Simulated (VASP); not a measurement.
Te2Mo, 3 atoms in the cell. The cell holds a slab with vacuum, 3 atoms: a = 3.307 Å, b = 3.307 Å, c = 32.000 Å, α = 90.00°, β = 90.00°, γ = 120.00°.  This cell differs from its parent crystal: biaxial strain -0.040, then relaxed in part.

| Item | Value |
| --- | --- |
| Program | VASP 6.6.1 |
| Task | single point |
| Functional | PBE |
| Dispersion | D3(BJ) |
| Potentials or basis | VASP PAW PBE potentials, release 64 (Mo_sv, Te) |
| Cutoff | 400 eV |
| k mesh | 12 × 12 × 1 |
| Occupations | gaussian, width 0.1 eV |
| Spin | no spin polarisation |
| Dipole correction | yes |
| Further INCAR settings | ALGO = Normal; EDIFF = 1e-06; NBANDS = 20; NELMDL = -8 |

Potentials or basis: VASP PAW PBE potentials, release 64 (Mo_sv, Te).

Launch:

```sh
$ cat potpaw_PBE.64/Mo_sv/POTCAR potpaw_PBE.64/Te/POTCAR > POTCAR
$ mpirun -np 1 vasp_std > vasp.out
```

Hardware: 1 thread of Intel Xeon 8481C, with other jobs on the host.

**Question.** Estimate the wall time of this run.

**Answer.** It took 2.8 min on 1 thread of Intel Xeon 8481C, with other jobs on the host, peak memory 0.37 GiB. Counts: scf iterations 26, k points 19.
